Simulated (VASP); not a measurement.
# KBr: single point with PBE

KBr:

```xyz
2
Lattice="-0.0009 3.4055 3.5043 3.4055 -0.0009 3.5043 3.4089 3.4089 -0.0042" Properties=species:S:1:pos:R:3 pbc="T T T"
K     0.0219   -0.0219    0.0000
Br    3.3848    3.4287    3.5022
```

This cell differs from its parent crystal: strained and its atoms moved.

```json
{
  "Program": "VASP 6.6.1",
  "Task": "single point",
  "Functional": "PBE",
  "Potentials or basis": "VASP PAW PBE potentials, release 64 (K_sv, Br)",
  "Cutoff": "500 eV",
  "k mesh": "6 × 6 × 6",
  "Occupations": "gaussian, width 0.02 eV",
  "Spin": "no spin polarisation",
  "Dipole correction": "no",
  "Further INCAR settings": "ALGO = Normal; EDIFF = 1e-06; NBANDS = 15"
}
```

* Pressure: -0.8 GPa
* Largest force: 0.048 eV/Å
* Band gap on the k mesh: 4.12 eV

Forces on the atoms (eV/Å):
```
K   -0.034  0.034  0.000
Br   0.034 -0.034  0.000
```

Stress tensor (GPa, compression positive):
```
-0.66  0.00  0.01
 0.00 -0.66  0.01
 0.01  0.01 -1.11
```

Levels at points of the mesh, in eV from the valence-band top:
```
           k point  band 4  band 5  band 6  band 7  band 8  band 9  band 10  band 11  band 12  band 13
(0.00, 0.00, 0.00)  -11.53  -11.53    0.00    0.00    0.00    4.12     7.45     7.60     7.61     8.24
(0.50, 0.00, 0.00)  -11.53  -11.32   -0.95   -0.25   -0.25    6.32     7.74     9.40     9.41     9.57
(0.50, 0.50, 0.00)  -11.55  -11.55   -0.70   -0.23   -0.22    5.99     6.72     8.73     9.10     9.22
(0.00, 0.00, 0.50)  -11.53  -11.32   -0.96   -0.24   -0.24    6.32     7.73     9.38     9.39     9.60
(0.50, 0.00, 0.50)  -11.56  -11.56   -0.68   -0.27   -0.24    5.96     6.77     8.85     9.16     9.27
(0.50, 0.50, 0.50)  -11.53  -11.32   -0.95   -0.25   -0.24    6.31     7.74     9.38     9.39     9.59
```

Run time: 98 s on 1 thread of Intel Xeon 8259CL, on a shared host, peak memory 0.25 GiB.

Caveat: the cell differs from its parent crystal (strained and its atoms moved).
